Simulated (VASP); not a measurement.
A run of VASP 6.6.1:

INCAR

```
ALGO = Fast
EDIFF = 1E-6
ENCUT = 520
GGA = PE
ISIF = 2
ISMEAR = 0
LASPH = True
LCHARG = False
LREAL = False
LWAVE = False
NBANDS = 24
NELM = 100
PREC = Accurate
SIGMA = 0.1
```

File KPOINTS:

```
k-points
0
Gamma
  6 6 6
```

Contents of POSCAR:

```
Cs3Mg2
1.0
    7.5821684885      0.0000000000      0.0000000000
    0.0000000000      7.5821684885      0.0000000000
    0.0000000000      0.0000000000      7.5821684885
Cs Mg
3 2
Direct
    0.0000000000      0.5000000000      0.5000000000
    0.5000000000      0.0000000000      0.5000000000
    0.5000000000      0.5000000000      0.0000000000
    0.0000000000      0.0000000000      0.0000000000
    0.5000000000      0.5000000000      0.5000000000
```

Potentials or basis: VASP PAW PBE potentials, release 64 (Cs_sv, Mg).

The run is started by

```bash
$ cat potpaw_PBE.64/Cs_sv/POTCAR potpaw_PBE.64/Mg/POTCAR > POTCAR
$ mpirun -np 1 vasp_std > vasp.out
```

Hardware: 1 thread of Intel(R) Xeon(R) Platinum 8488C (Sapphire Rapids), on a shared host.

How long does it take, and how much memory?

It took 2.9 min on 1 thread of Intel(R) Xeon(R) Platinum 8488C (Sapphire Rapids), on a shared host, peak memory 0.51 GiB. Counts: scf iterations 13, k points 20.
